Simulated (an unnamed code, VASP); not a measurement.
**One calculation of Hf3Ta2F, two programs**

INCAR

```
SYSTEM = Hf3Ta2F
PREC = Accurate
ENCUT = 600
EDIFF = 1E-6
ISMEAR = 0
SIGMA = 0.1
LREAL = .FALSE.
LASPH = .TRUE.
NELM = 200
ALGO = Normal
ISIF = 2
LWAVE = .FALSE.
LCHARG = .FALSE.
ISPIN = 2
MAGMOM = 0 0 0 1 1 0
LORBIT = 11
LMAXMIX = 4
GGA = PE
NBANDS = 42
GGA_COMPAT = .FALSE.
```

Contents of KPOINTS:

```
Automatic mesh
0
G
  6 6 2
  0 0 0
```

Contents of POSCAR:

```
Hf3Ta2F
1.0
    3.1250040018      0.0000000000      0.0000000000
   -1.5625020009      2.7063328525      0.0000000000
    0.0000000000      0.0000000000     13.1948283025
Hf Ta F
3 2 1
Direct
    0.3333333333      0.6666666667      0.1351846450
    0.0000000000      0.0000000000      0.5000000000
    0.6666666667      0.3333333333      0.8648153550
    0.3333333333      0.6666666667      0.6848312061
    0.6666666667      0.3333333333      0.3151687939
    0.0000000000      0.0000000000      0.0000000000
```

Input for the unnamed code:

```yaml
crystal:
  lattice:
    - [3.1250040018, 0.0, 0.0]
    - [-1.5625020009, 2.7063328525, 0.0]
    - [0.0, 0.0, 13.1948283025]
  atoms:
    - { symbol: Hf, position: [0.3333333333, 0.6666666667, 0.135184645] }
    - { symbol: Hf, position: [0.0, 0.0, 0.5] }
    - { symbol: Hf, position: [0.6666666667, 0.3333333333, 0.864815355] }
    - { symbol: Ta, position: [0.3333333333, 0.6666666667, 0.6848312061], spin: 1.0 }
    - { symbol: Ta, position: [0.6666666667, 0.3333333333, 0.3151687939], spin: 1.0 }
    - { symbol: F, position: [0.0, 0.0, 0.0] }
basis:
  ecutwfc: 420
kpoints:
  mp_grid: { grid: [6, 6, 2] }
hamiltonian:
  xc: pbe
scf:
  occupations: { method: gaussian, width: 0.1 }
  lower_state_search: "off"
output:
  forces: true
  stress: true
  eigenvalues: true
  populations: true
magnetization:
  spin_polarized: true
```

Change from the starting cell: species swapped into the NaNi2O3 type (P-3m1, No. 164).

Alike in both runs: task single point; functional PBE; k mesh 6 × 6 × 2; occupations gaussian, width 0.1 eV; collinear spin.

|  | VASP | unnamed code |
| --- | --- | --- |
| version | VASP 6.6.1 | unnamed code |
| potentials or method | VASP PAW PBE potentials, release 64 (Hf_pv, Ta_pv, F) | scalar-relativistic, plane waves, PAW |
| plane-wave cutoff (eV) | 600 | 420 |
| valence electrons in the cell | 59 | 111 |

The unnamed code gave:

```
gap on the k mesh at the Fermi level (eV)                     : none
pressure (GPa)                                                : -0.2
traceless stress, the component that is largest in VASP (GPa) : 0.13
rms of the force components (eV/Å)                            : 0.003
net moment per atom (μB)                                      : 0.00
```

Estimate VASP's values.

gap on the k mesh at the Fermi level (eV): none; pressure (GPa): -0.8; traceless stress, the component that is largest in VASP (GPa): -0.01; rms of the force components (eV/Å): 0.015; net moment per atom (μB): 0.00.

Atom by atom the forces differ by 0.013 eV/Å (rms over components). A gap of «none» marks a metal or a gap that the smearing closes. VASP's potentials hold 59 valence electrons a cell and the unnamed code's 111, so a difference there can come from the potentials and not from the codes. The unnamed code's warnings: seeded moment not kept.

The k mesh is coarse, so the values compare programs but aren't converged. Spin-orbit coupling is off throughout.

Run times:

|  | unnamed code | VASP |
| --- | --- | --- |
| wall time | 30 s | not given |
| run on | 1 thread | 1 core |
| processor | Arm Neoverse V1 | virtual AMD Turin |
| launch command | `dft run input.yaml --threads 1 --pin off --max-ram 2560MiB --backend cpu --events-out ev --progress --plain --runs-dir out` | `mpirun -np 1 vasp_std > vasp.out` |

Each run was timed once on a host shared with other jobs, which can slow it. A time includes anything else that the run computed. The unnamed code was a development build. These times show the scale of the cost.
